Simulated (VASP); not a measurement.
# Ba2YGeO6 (Fm-3m) in VASP: further runs

Ba2YGeO6 is run at these levels: PBE, PBE+D4; tasks: single point.

Program: VASP 6.6.1. These are calculated values, not measurements. Logs are shortened: lines on timing, memory, paths and dates and some standing lists are left out, and cuts for length are marked.

**1. The cell of the first run**

Symmetry: Fm-3m, No. 225, cubic system. Conventional cell: a = 8.482 Å, b = 8.482 Å, c = 8.482 Å, α = 90.00°, β = 90.00°, γ = 90.00°. Within 2.6 Å of O (site symmetry 4mm) lie 1 Ge at 1.99 Å and 1 Y at 2.25 Å. Within 4.0 Å of Ba (site symmetry -43m) lie 12 O at 3.00 Å and 4 Y at 3.67 Å and 4 Ge at 3.67 Å. Y (site symmetry m-3m) has 6 O at 2.25 Å within 3.0 Å. Within 2.6 Å of Ge (site symmetry m-3m) lie 6 O at 1.99 Å.

**2. Single point, PBE**

INCAR reads:

```
PREC = Accurate
ENCUT = 600
EDIFF = 1E-6
ISMEAR = -1
SIGMA = 0.1
LREAL = False
LASPH = True
NELM = 120
ALGO = Normal
ISIF = 2
LWAVE = False
LCHARG = False
GGA = PE
NBANDS = 52
GGA_COMPAT = False
```

KPOINTS reads:

```
Automatic mesh
0
Gamma
  4 4 4
```

POSCAR reads:

```
Ba2YGeO6
1.0
    0.0000000000      4.2407810000      4.2407810000
    4.2407810000      0.0000000000      4.2407810000
    4.2407810000      4.2407810000      0.0000000000
O Ba Y Ge
6 2 1 1
Direct
    0.7343000000      0.2657000000      0.2657000000
    0.2657000000      0.7343000000      0.2657000000
    0.2657000000      0.7343000000      0.7343000000
    0.7343000000      0.2657000000      0.7343000000
    0.2657000000      0.2657000000      0.7343000000
    0.7343000000      0.7343000000      0.2657000000
    0.2500000000      0.2500000000      0.2500000000
    0.7500000000      0.7500000000      0.7500000000
    0.0000000000      0.0000000000      0.0000000000
    0.5000000000      0.5000000000      0.5000000000
```

Potentials or basis: VASP PAW PBE potentials, release 64 (O, Ba_sv, Y_sv, Ge_d).

Command:

```console
$ cat potpaw_PBE.64/O/POTCAR potpaw_PBE.64/Ba_sv/POTCAR potpaw_PBE.64/Y_sv/POTCAR potpaw_PBE.64/Ge_d/POTCAR > POTCAR
$ mpirun -np 1 vasp_std > vasp.out
```

OUTCAR:

```text
PREC = Accurate
   ENCUT = 600
   EDIFF = 1E-6
   ISMEAR = -1
   LREAL = False
   LASPH = True
   NELM = 120
   ISIF = 2
   GGA = PE

 ion  position               nearest neighbor table
   1  0.734  0.266  0.266-  10 1.99   9 2.25   7 3.00   7 3.00   8 3.00   8 3.00
   2  0.266  0.734  0.266-  10 1.99   9 2.25   7 3.00   7 3.00   8 3.00   8 3.00
   3  0.266  0.734  0.734-  10 1.99   9 2.25   8 3.00   7 3.00   7 3.00   8 3.00
   4  0.734  0.266  0.734-  10 1.99   9 2.25   8 3.00   7 3.00   7 3.00   8 3.00
   5  0.266  0.266  0.734-  10 1.99   9 2.25   7 3.00   7 3.00   8 3.00   8 3.00
   6  0.734  0.734  0.266-  10 1.99   9 2.25   8 3.00   7 3.00   7 3.00   8 3.00
   7  0.250  0.250  0.250-   5 3.00   5 3.00   6 3.00   6 3.00   4 3.00   2 3.00   2 3.00   3 3.00
                             1 3.00   1 3.00   4 3.00   3 3.00   9 3.67  10 3.67   9 3.67  10 3.67
   8  0.750  0.750  0.750-   5 3.00   5 3.00   6 3.00   6 3.00   4 3.00   3 3.00   1 3.00   2 3.00
                             2 3.00   3 3.00   4 3.00   1 3.00  10 3.67  10 3.67  10 3.67   9 3.67
   9  0.000  0.000  0.000-   1 2.25   2 2.25   3 2.25   4 2.25   5 2.25   6 2.25   8 3.67   8 3.67
                             8 3.67   7 3.67   8 3.67   7 3.67   7 3.67   7 3.67
  10  0.500  0.500  0.500-   1 1.99   2 1.99   3 1.99   4 1.99   5 1.99   6 1.99   7 3.67   7 3.67
                             7 3.67   7 3.67   8 3.67   8 3.67   8 3.67   8 3.67

  LATTYP: Found a face centered cubic cell.
 ALAT       =     8.4815620000

  Lattice vectors:

 A1 = (   0.0000000000,   4.2407810000,   4.2407810000)
 A2 = (   4.2407810000,   0.0000000000,   4.2407810000)
 A3 = (   4.2407810000,   4.2407810000,   0.0000000000)

Analysis of symmetry for initial positions (statically):
=====================================================================
 Subroutine PRICEL returns:
 Original cell was already a primitive cell.

 Routine SETGRP: Setting up the symmetry group for a
 face centered cubic supercell.

 Subroutine GETGRP returns: Found 48 space group operations
 (whereof 48 operations were pure point group operations)
 out of a pool of 48 trial point group operations.

The static configuration has the point symmetry O_h .

Analysis of symmetry for dynamics (positions and initial velocities):
=====================================================================
 Subroutine PRICEL returns:
 Original cell was already a primitive cell.

 Routine SETGRP: Setting up the symmetry group for a
 face centered cubic supercell.

 Subroutine GETGRP returns: Found 48 space group operations
 (whereof 48 operations were pure point group operations)
 out of a pool of 48 trial point group operations.

The dynamic configuration has the point symmetry O_h .

 Subroutine INISYM returns: Found 48 space group operations
 (whereof 48 operations are pure point group operations),
 and found     1 'primitive' translations

----------------------------------------------------------------------------------------

                                     Primitive cell

  volume of cell :     152.5343

  direct lattice vectors                    reciprocal lattice vectors
     0.000000000  4.240781000  4.240781000    -0.117902811  0.117902811  0.117902811
     4.240781000  0.000000000  4.240781000     0.117902811 -0.117902811  0.117902811
     4.240781000  4.240781000  0.000000000     0.117902811  0.117902811 -0.117902811

  length of vectors
     5.997370005  5.997370005  5.997370005     0.204213659  0.204213659  0.204213659

  position of ions in fractional coordinates (direct lattice)
     0.734300000  0.265700000  0.265700000
     0.265700000  0.734300000  0.265700000
     0.265700000  0.734300000  0.734300000
     0.734300000  0.265700000  0.734300000
     0.265700000  0.265700000  0.734300000
     0.734300000  0.734300000  0.265700000
     0.250000000  0.250000000  0.250000000
     0.750000000  0.750000000  0.750000000
     0.000000000  0.000000000  0.000000000
     0.500000000  0.500000000  0.500000000

  ion indices of the primitive-cell ions
   primitive index   ion index
                 1           1
                 2           2
                 3           3
                 4           4
                 5           5
                 6           6
                 7           7
                 8           8
                 9           9
                10          10

----------------------------------------------------------------------------------------

 KPOINTS: Automatic mesh

Automatic generation of k-mesh.
 Grid dimensions read from file:
 generate k-points for:    4    4    4

 Generating k-lattice:

  Cartesian coordinates                     Fractional coordinates (reciprocal lattice)
    -0.029475703  0.029475703  0.029475703     0.250000000  0.000000000  0.000000000
     0.029475703 -0.029475703  0.029475703     0.000000000  0.250000000  0.000000000
     0.029475703  0.029475703 -0.029475703     0.000000000  0.000000000  0.250000000

  Length of vectors
     0.051053415  0.051053415  0.051053415

  Shift w.r.t. Gamma in fractional coordinates (k-lattice)
     0.000000000  0.000000000  0.000000000

 Subroutine IBZKPT returns following result:
 ===========================================

 Found      8 irreducible k-points:

 Following reciprocal coordinates:
            Coordinates               Weight
  0.000000  0.000000  0.000000      1.000000
  0.250000  0.000000  0.000000      8.000000
  0.500000  0.000000  0.000000      4.000000
  0.250000  0.250000  0.000000      6.000000
  0.500000  0.250000  0.000000     24.000000
 -0.250000  0.250000  0.000000     12.000000
  0.500000  0.500000  0.000000      3.000000
 -0.250000  0.500000  0.250000      6.000000
   k-points           NKPTS =      8   k-points in BZ     NKDIM =      8   number of bands    NBANDS=     52
   number of dos      NEDOS =    301   number of ions     NIONS =     10
   total plane-waves  NPLWV = 110592
   dimension x,y,z NGX =    48 NGY =   48 NGZ =   48
   dimension x,y,z NGXF=    96 NGYF=   96 NGZF=   96
   ions per type =               6   2   1   1
   NGX,Y,Z   is equivalent  to a cutoff of  13.31, 13.31, 13.31 a.u.
   NGXF,Y,Z  is equivalent  to a cutoff of  26.61, 26.61, 26.61 a.u.
 SYSTEM =  unknown system
   PREC   = accura    normal or accurate (medium, high low for compatibility)
   ISTART =      0    job   : 0-new  1-cont  2-samecut
   ICHARG =      2    charge: 1-file 2-atom 10-const
   ISPIN  =      1    spin polarized calculation?
   LNONCOLLINEAR =      F non collinear calculations
   LSORBIT =      F    spin-orbit coupling
   LASPH  =      T    aspherical Exc in radial PAW
   ENCUT  =  600.0 eV  44.10 Ry    6.64 a.u.  11.98 11.98 11.98*2*pi/ulx,y,z
   NELM   =    120;   NELMIN=  2; NELMDL= -5     # of ELM steps
   EDIFF  = 0.1E-05   stopping-criterion for ELM
   LREAL  =      F    real-space projection
   EDIFFG = 0.1E-04   stopping-criterion for IOM
   NSW    =      0    number of steps for IOM
   IBRION =     -1    ionic relax: 0-MD 1-quasi-New 2-CG
   NFREE  =      0    steps in history (QN), initial steepest desc. (CG)
   ISIF   =      2    stress and relaxation
   ISYM   =      2    0-nonsym 1-usesym 2-fastsym
   POTIM  = 0.5000    time-step for ionic-motion
   TEBEG  =    0.0;   TEEND  =   0.0 temperature during run
   PSTRESS=    0.0 pullay stress
   NELECT =      81.0000    total number of electrons
   NUPDOWN=      -1.0000    fix difference up-down
   EMIN   =  10.00;   EMAX   =-10.00  energy-range for DOS
   EFERMI =   0.00;   METHOD = LEGACY
   ISMEAR =    -1;   SIGMA  =   0.10  broadening in eV -4-tet -1-fermi 0-gaus
   EFERMI_NEDOS =   21; number of points for ismear=-14 and -15
   IALGO  =     38    algorithm
   IMIX   =      4    mixing-type and parameters
     AMIX     =   0.40;   BMIX     =  1.00
     AMIX_MAG =   1.60;   BMIX_MAG =  1.00
  volume/ion in A,a.u.               =      15.25       102.94
  Fermi-wavevector in a.u.,A,eV,Ry     =   1.325706  2.505222 23.912202  1.757497
  Thomas-Fermi vector in A             =   2.455147
   LORBIT       =      0    0 simple, 1 ext, 2 COOP (PROOUT), +10 PAW based schemes
   GGA     = PE    functional components
   LHFCALC =     F    Hartree Fock is set to
   AEXX    =    0.0000 exact exchange contribution
   IVDW    =     0    specifies the selected vdW correction
   LEPSILON=     F    determine dielectric tensor
   LRPA    =     F    only Hartree local field effects (RPA)
 non-spin polarized calculation
  energy-cutoff  :      600.00
  volume of cell :      152.53
 maximum number of plane-waves:      5120
   NGX = 23   NGY = 23   NGZ = 23

 number of electron      80.9999998 magnetization

 Free energy of the ion-electron system (eV)
  ---------------------------------------------------
  ext. energy  EPLUGINS =         0.00000000
  ---------------------------------------------------
  free energy    TOTEN  =       -69.64665578 eV

  energy without entropy =      -69.45298977  energy(sigma->0) =      -69.54982278

 E-fermi :   2.1235     XC(G=0): -10.4752

 val. band max:        2.0657662042   @ k =   0.5000   0.2500   0.0000
 cond. band min:       2.1316810180   @ k =   0.2500   0.0000   0.0000
 fundamental gap:      0.0659148137
 Fermi energy:         2.1234773184

 k-point     1 :       0.0000    0.0000    0.0000
  band No.  band energies     occupation
      1     -37.6485      2.00000
      2     -23.1591      2.00000
      3     -23.0490      2.00000
      4     -21.2018      2.00000
      5     -21.2018      2.00000
      6     -21.0740      2.00000
[... 44 lines left out ...]
     51       9.0168      0.00000
     52      10.9911      0.00000

 k-point     2 :       0.2500    0.0000    0.0000
  band No.  band energies     occupation
      1     -37.6484      2.00000
      2     -23.1418      2.00000
      3     -23.0631      2.00000
      4     -21.2025      2.00000
      5     -21.2025      2.00000
      6     -21.0740      2.00000
[... 322 lines left out ...]
 k-point     8 :      -0.2500    0.5000    0.2500
  band No.  band energies     occupation
      1     -37.6484      2.00000
      2     -23.0994      2.00000
      3     -23.0994      2.00000
      4     -21.2027      2.00000
      5     -21.2020      2.00000
      6     -21.0739      2.00000
[... 44 lines left out ...]
     51       9.7378      0.00000
     52      10.1920      0.00000

------------------------ aborting loop because EDIFF is reached ----------------------------------------

  FORCE on cell =-STRESS in cart. coord.  units (eV):
  Direction    XX          YY          ZZ          XY          YZ          ZX
  --------------------------------------------------------------------------------------
  -------------------------------------------------------------------------------------
  Total       -4.7001203     -4.7001203     -4.7001203      0.0000000     -0.0000000     -0.0000000
  in kB      -49.3687376    -49.3687376    -49.3687376      0.0000000     -0.0000000     -0.0000000
  external PRESSURE =     -49.3687376 kB  Pullay stress =       0.0000000 kB

 VOLUME and BASIS-vectors are now :
 -----------------------------------------------------------------------------
  energy-cutoff  :      600.00
  volume of cell :      152.53
      direct lattice vectors                 reciprocal lattice vectors
     0.000000000  4.240781000  4.240781000    -0.117902811  0.117902811  0.117902811
     4.240781000  0.000000000  4.240781000     0.117902811 -0.117902811  0.117902811
     4.240781000  4.240781000  0.000000000     0.117902811  0.117902811 -0.117902811

 POSITION                                       TOTAL-FORCE (eV/Angst)
 -----------------------------------------------------------------------------------
      2.25355      4.24078      4.24078         0.572044     -0.000000      0.000000
      4.24078      2.25355      4.24078        -0.000000      0.572044      0.000000
      6.22801      4.24078      4.24078        -0.572044     -0.000000      0.000000
      4.24078      6.22801      4.24078        -0.000000     -0.572044      0.000000
      4.24078      4.24078      2.25355        -0.000000     -0.000000      0.572044
      4.24078      4.24078      6.22801        -0.000000     -0.000000     -0.572044
      2.12039      2.12039      2.12039         0.000000     -0.000000      0.000000
      6.36117      6.36117      6.36117         0.000000     -0.000000      0.000000
      0.00000      0.00000      0.00000        -0.000000     -0.000000      0.000000
      4.24078      4.24078      4.24078        -0.000000     -0.000000      0.000000
 -----------------------------------------------------------------------------------
    total drift:                               -0.000000     -0.000000     -0.000000

  FREE ENERGIE OF THE ION-ELECTRON SYSTEM (eV)
  ---------------------------------------------------
  free  energy   TOTEN  =       -69.6466557805 eV

  energy  without entropy=      -69.4529897721  energy(sigma->0) =      -69.54982278
```

Wall time 2.1 min (1 thread of Intel Xeon 8481C, shared host); peak memory 0.39 GiB.

Results:

* Free energy: -69.6467 eV
* Pressure: -4.9 GPa
* Largest force: 0.572 eV/Å
* Band gap on the k mesh: zero (an odd number of electrons rules out a gap without spin polarisation)

Forces in eV/Å, atoms in the order of the input:
```
O    0.572  0.000  0.000
O    0.000  0.572  0.000
O   -0.572  0.000  0.000
O    0.000 -0.572  0.000
O    0.000  0.000  0.572
O    0.000  0.000 -0.572
Ba   0.000  0.000  0.000
Ba   0.000  0.000  0.000
Y    0.000  0.000  0.000
Ge   0.000  0.000  0.000
```

Levels at points of the mesh, in eV from the Fermi level:
| k point | band 36 | band 37 | band 38 | band 39 | band 40 | band 41 | band 42 | band 43 | band 44 | band 45 |
| --- | --- | --- | --- | --- | --- | --- | --- | --- | --- | --- |
| (0.00, 0.00, 0.00) | -0.29 | -0.29 | -0.29 | 0.14 | 0.14 | 0.14 | 3.93 | 4.81 | 4.81 | 5.33 |
| (0.50, 0.00, 0.00) | -0.59 | -0.59 | -0.45 | -0.27 | -0.27 | -0.21 | 5.38 | 5.73 | 5.73 | 5.91 |
| (0.50, 0.50, 0.00) | -1.05 | -0.92 | -0.92 | -0.58 | -0.58 | 0.07 | 4.09 | 6.15 | 6.38 | 6.44 |

Caveat: the cell stands under tension; spin-orbit coupling is left out, which moves the levels of the heavy elements; an odd number of electrons without spin polarisation forces a metal; a magnetic or distorted state may lie lower.

**3. Single point, PBE+D4**

INCAR reads:

```
SYSTEM = Ba2YGeO6
  ALGO = Normal
  EDIFF = 1E-6
  ENCUT = 600
  GGA = PE
  GGA_COMPAT = .FALSE.
  ISIF = 2
  ISMEAR = 0
  IVDW = 13
  LASPH = .TRUE.
  LCHARG = .FALSE.
  LREAL = .FALSE.
  LWAVE = .FALSE.
  NBANDS = 52
  NELM = 120
  PREC = Accurate
  SIGMA = 0.05
```

KPOINTS reads:

```
k-points
0
G
  4 4 4
  0 0 0
```

POSCAR is that of step 2.

Potentials or basis: VASP PAW PBE potentials, release 64 (O, Ba_sv, Y_sv, Ge_d).

Command:

```console
$ cat potpaw_PBE.64/O/POTCAR potpaw_PBE.64/Ba_sv/POTCAR potpaw_PBE.64/Y_sv/POTCAR potpaw_PBE.64/Ge_d/POTCAR > POTCAR
$ mpirun -np 1 vasp_std > vasp.out
```

Wall time 2.1 min (1 thread of Intel Xeon 8481C, shared host); peak memory 0.39 GiB.

The run converged. Its results:

| Item | Value |
| --- | --- |
| Free energy | -71.5931 eV |
| Pressure | -7.0 GPa |
| Largest force | 0.560 eV/Å |
| Band gap on the k mesh | zero (an odd number of electrons rules out a gap without spin polarisation) |
| Dispersion energy per atom | -0.205 eV |

Forces on the atoms (eV/Å):
```
O    0.560  0.000  0.000
O    0.000  0.560  0.000
O   -0.560  0.000  0.000
O    0.000 -0.560  0.000
O    0.000  0.000  0.560
O    0.000  0.000 -0.560
Ba   0.000  0.000  0.000
Ba   0.000  0.000  0.000
Y    0.000  0.000  0.000
Ge   0.000  0.000  0.000
```

Levels at points of the mesh, in eV from the Fermi level:
```csv
k point,band 36,band 37,band 38,band 39,band 40,band 41,band 42,band 43,band 44,band 45
"(0.00, 0.00, 0.00)",-0.23,-0.23,-0.23,0.20,0.20,0.20,4.00,4.88,4.88,5.40
"(0.50, 0.00, 0.00)",-0.53,-0.53,-0.40,-0.21,-0.21,-0.16,5.45,5.79,5.79,5.97
"(0.50, 0.50, 0.00)",-0.99,-0.86,-0.86,-0.52,-0.52,0.13,4.15,6.21,6.44,6.51
```

Caveat: the cell stands under tension; spin-orbit coupling is left out, which moves the levels of the heavy elements; an odd number of electrons without spin polarisation forces a metal; a magnetic or distorted state may lie lower.

**4. Single point, PBE**

INCAR reads:

```
SYSTEM = Ba2YGeO6
ALGO = Normal
EDIFF = 1E-6
ENCUT = 600
GGA = PE
GGA_COMPAT = .False.
ISIF = 2
ISMEAR = -1
LASPH = .True.
LCHARG = .False.
LREAL = .False.
LWAVE = .False.
NBANDS = 52
NELM = 120
PREC = Accurate
SIGMA = 0.1
```

KPOINTS reads:

```
k-points
0
Gamma
  4 4 4
  0 0 0
```

POSCAR is that of step 3.

Command:

```console
$ cat potpaw_PBE.64/O/POTCAR potpaw_PBE.64/Ba_sv/POTCAR potpaw_PBE.64/Y_sv/POTCAR potpaw_PBE.64/Ge_d/POTCAR > POTCAR
$ mpirun -np 1 vasp_std > vasp.out
```

Wall time 2 min (1 thread of Intel Xeon 8481C, shared host); peak memory 0.39 GiB.

Results (log left out):

```
Free energy            : -69.6467 eV
Pressure               : -4.9 GPa
Largest force          : 0.572 eV/Å
Band gap on the k mesh : zero (an odd number of electrons rules out a gap without spin polarisation)
```

Forces in eV/Å, atoms in the order of the input:
```
O    0.572  0.000  0.000
O    0.000  0.572  0.000
O   -0.572  0.000  0.000
O    0.000 -0.572  0.000
O    0.000  0.000  0.572
O    0.000  0.000 -0.572
Ba   0.000  0.000  0.000
Ba   0.000  0.000  0.000
Y    0.000  0.000  0.000
Ge   0.000  0.000  0.000
```

Levels at points of the mesh, in eV from the Fermi level:
| k point | band 38 | band 39 | band 40 | band 41 | band 42 | band 43 |
| --- | --- | --- | --- | --- | --- | --- |
| (0.00, 0.00, 0.00) | -0.29 | 0.14 | 0.14 | 0.14 | 3.93 | 4.81 |
| (0.50, 0.00, 0.00) | -0.45 | -0.27 | -0.27 | -0.21 | 5.38 | 5.73 |
| (0.50, 0.50, 0.00) | -0.92 | -0.58 | -0.58 | 0.07 | 4.09 | 6.15 |

Caveat: the cell stands under tension; spin-orbit coupling is left out, which moves the levels of the heavy elements; an odd number of electrons without spin polarisation forces a metal; a magnetic or distorted state may lie lower.

The gap in the log of VASP goes by the Fermi energy; the results here count the filled bands.